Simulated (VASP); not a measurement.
Runs of VASP 6.6.1 on LiH. The structure is that of space group Fm-3m (No. 225), or close to it. The cells are those of the table. 

| cell | gap on the mesh (eV) | pressure (GPa) |
| --- | --- | --- |
| a = 2.829, b = 2.829, c = 2.818 Å, angles 59.9, 59.9, 90.0°, 2 atoms | (b) | (a) |
| a = 2.801, b = 2.801, c = 2.812 Å, angles 60.1, 60.1, 90.0°, 2 atoms | 2.63 | 0.2 |
| a = 2.815 Å, angles 60.0, 60.0, 90.0°, 2 atoms | 2.73 | -0.1 |
| a = 2.787, b = 2.787, c = 2.809 Å, angles 60.3, 60.3, 90.0°, 2 atoms | (c) | 0.4 |
| a = 2.801, b = 2.801, c = 2.809 Å, angles 60.1, 60.1, 90.0°, 2 atoms | 2.65 | 0.2 |

Alike in all rows: task single point; level PBEsol; potentials or basis VASP PAW PBE potentials, release 64 (Li_sv, H); no spin polarisation; k mesh 10 × 10 × 10; cutoff (eV) 750; smearing gaussian 0.01 eV.

Question: Fill in the values left out.

Answer: (a) -0.4; (b) 2.66; (c) 2.53.

Caveats: the PAW data sets were made with another functional, which shifts forces and pressure a little.

A k mesh can miss the band edges.

Cost: 5 timed runs behind this (PBEsol single point; inputs of 2 atoms) took 6 to 12 s of wall time each (median 11 s), on one MPI rank of Intel Xeon Platinum 8488C (Sapphire Rapids). Launch command: `mpirun -np 1 vasp_std > vasp.out`. The hosts were shared with other jobs, which can slow a run.
